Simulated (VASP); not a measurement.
Crystal: Lu.

```
CELL_PARAMETERS angstrom
0.00000 3.41482 3.41482
3.41482 0.00000 3.41482
3.41482 3.41482 0.00000
ATOMIC_POSITIONS crystal
Lu 0.12500 0.12500 0.12500
Lu 0.87500 0.87500 0.87500
```

This isn't the form of Lu at room conditions, which is hcp.

* Program: VASP 6.6.1
* Task: relaxation of cell and atoms
* Functional: PBE
* Potentials or basis: VASP PAW PBE potentials, release 64 (Lu)
* Cutoff: 600 eV
* k mesh: 8 × 8 × 8
* Occupations: fermi-dirac, width 0.1 eV
* Spin: no spin polarisation

At the start: pressure 3.2 GPa; volume 39.82 Å³/atom.

Where does the relaxation end?

Over 6 steps the energy falls by 106.5 meV/atom and the volume is 50.75 Å³/atom (+27.5 %); space group Fd-3m (No. 227, to 0.1 Å) before and after.

The path:
| step | energy change (eV) | largest force (eV/Å) | pressure (GPa) | volume (Å³) |
| --- | --- | --- | --- | --- |
| 1 | 0.0000 | 0.0000 | 3.25 | 79.64 |
| 2 | -0.1485 | 0.0000 | 2.21 | 89.32 |
| 3 | -0.0761 | 0.0000 | -1.78 | 122.99 |
| 4 | -0.2106 | 0.0000 | -0.34 | 104.39 |
| 5 | -0.2130 | 0.0000 | -0.03 | 101.99 |
| 6 | -0.2130 | 0.0000 | -0.02 | 101.51 |

Final structure:
```
Lu
1.0
     0.00000    3.70248    3.70248
     3.70248    0.00000    3.70248
     3.70248    3.70248    0.00000
Lu
2
Direct
  0.12500 0.12500 0.12500
  0.87500 0.87500 0.87500
```

Caveat: the volume moved by over 15 % at a fixed basis, so the end points are rough.

Run time: the PBE cell relaxation behind this (2 atoms in its input) needed 16 min (wall time) on one MPI rank of Intel Xeon Platinum 8259CL (Skylake/Cascade Lake). Launch command: `mpirun -np 1 vasp_std > vasp.out`. The host was shared with other jobs, which can slow a run.
